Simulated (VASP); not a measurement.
Write the native input for VASP 6.6.1 that does the following.

| Quantity | Value |
| --- | --- |
| Task | single point |
| Functional | HSE06 |
| Potentials or basis | VASP PAW PBE potentials, release 64 (In_d, Sb) |
| Cutoff | 520 eV |
| k mesh | 4 × 4 × 4 |
| Occupations | gaussian, width 0.01 eV |
| Spin | no spin polarisation |
| Dipole correction | no |
| Grid for exact exchange (PRECFOCK) | Normal |
| Further INCAR settings | ALGO = Normal; EDIFF = 1e-06; NBANDS = 16 |
| Share of exact exchange | 0.25 |
| Screening parameter | 0.2079 1/Å |

InSb:

```
In Sb
1.0
    -0.07065    3.27446    3.27446
     3.27446   -0.07065    3.27446
     3.27446    3.27446   -0.07065
In Sb
1 1
Direct
  0.99824 0.99824 0.99824
  0.25176 0.25176 0.25176
```

This cell differs from its parent crystal: epitaxial 111 strain +2.0%.

The input as run:

POSCAR

```
InSb
1.0
   -0.0706465738      3.2744566987      3.2744566987
    3.2744566987     -0.0706465738      3.2744566987
    3.2744566987      3.2744566987     -0.0706465738
In Sb
1 1
Direct
   -0.0017618788     -0.0017618788     -0.0017618788
    0.2517618788      0.2517618788      0.2517618788
```

INCAR.step1

```
ALGO = Normal
EDIFF = 1E-5
ENCUT = 520
GGA = PE
ISIF = 2
ISMEAR = 0
LASPH = True
LREAL = False
LWAVE = True
NBANDS = 16
NELM = 80
PREC = Accurate
SIGMA = 0.01
```

INCAR.step2

```
ALGO = Normal
EDIFF = 1E-6
ENCUT = 520
GGA = PE
HFSCREEN = 0.2079
ISIF = 2
ISMEAR = 0
ISTART = 1
LASPH = True
LCHARG = True
LELF = True
LHFCALC = True
LREAL = False
LVHAR = True
LWAVE = False
NBANDS = 16
NELM = 80
PREC = Accurate
PRECFOCK = Normal
SIGMA = 0.01
```

KPOINTS

```
k-points
0
Gamma
  4 4 4
```

Potentials or basis: VASP PAW PBE potentials, release 64 (In_d, Sb).

Launch:

```console
$ cat potpaw_PBE.64/In_d/POTCAR potpaw_PBE.64/Sb/POTCAR > POTCAR
$ cp INCAR.step1 INCAR
$ mpirun -np 1 vasp_std > vasp.out
$ cp INCAR.step2 INCAR
$ mpirun -np 1 vasp_std > vasp.out
```

It gave:

| Property | Result |
| --- | --- |
| Pressure | -1.4 GPa |
| Largest force | 0.013 eV/Å |
| Band gap on the k mesh | 0.23 eV |

Caveat: the cell differs from its parent crystal (epitaxial 111 strain +2.0%); the PAW data sets were made with another functional, which shifts forces and pressure a little; spin-orbit coupling is left out, which moves the levels of the heavy elements.

It took 29 min on 1 thread of Intel(R) Xeon(R) Platinum 8259CL CPU @ 2.50GHz (Skylake/Cascade Lake), with other jobs on the host, peak memory 0.33 GiB.
